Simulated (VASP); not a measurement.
# Ti3SiN3: single point with PBE

Ti3SiN3, a slab with vacuum:

```
N Ti Si
1.0
     3.00286    0.00000    0.00000
    -1.50143    2.60055    0.00000
     0.00000    0.00000   21.55415
N Ti Si
3 3 1
Direct
  0.33333 0.66667 0.18558
  0.00000 0.00000 0.29933
  0.66667 0.33333 0.41473
  0.66667 0.33333 0.24245
  0.33333 0.66667 0.35751
  0.00000 0.00000 0.46646
  0.16667 0.66667 0.56992
```

| Item | Value |
| --- | --- |
| Program | VASP 6.6.1 |
| Task | single point |
| Functional | PBE |
| Potentials or basis | VASP PAW PBE potentials, release 64 (N, Ti_sv, Si) |
| Cutoff | 520 eV |
| k mesh | 9 × 9 × 1 |
| Occupations | gaussian, width 0.1 eV |
| Spin | no spin polarisation |
| Dipole correction | yes |
| Further INCAR settings | ALGO = Normal; EDIFF = 1e-06; NBANDS = 36 |

```yaml
Largest_force: 5.535 eV/Å
Band_gap_on_the_k_mesh: zero (an odd number of electrons rules out a gap without spin polarisation)
```

Forces in eV/Å, atoms in the order of the input:
```
N    0.008  0.000  4.258
N   -0.003  0.004  1.344
N   -0.194  0.058 -0.236
Ti  -0.002  0.002 -5.535
Ti   0.008 -0.025 -0.286
Ti  -0.218  0.220  0.456
Si   0.400 -0.260  0.000
```

Levels at points of the mesh, in eV from the Fermi level:
| k point | band 25 | band 26 | band 27 | band 28 | band 29 | band 30 | band 31 | band 32 |
| --- | --- | --- | --- | --- | --- | --- | --- | --- |
| (0.00, 0.00, 0.00) | -0.29 | -0.29 | 0.27 | 0.28 | 0.44 | 1.49 | 1.51 | 1.73 |

Run time: 6.1 min on 1 thread of AMD EPYC 9R45 96-Core Processor (Zen 5) (shared host), peak memory 0.39 GiB.

Caveat: an odd number of electrons without spin polarisation forces a metal; a magnetic or distorted state may lie lower.
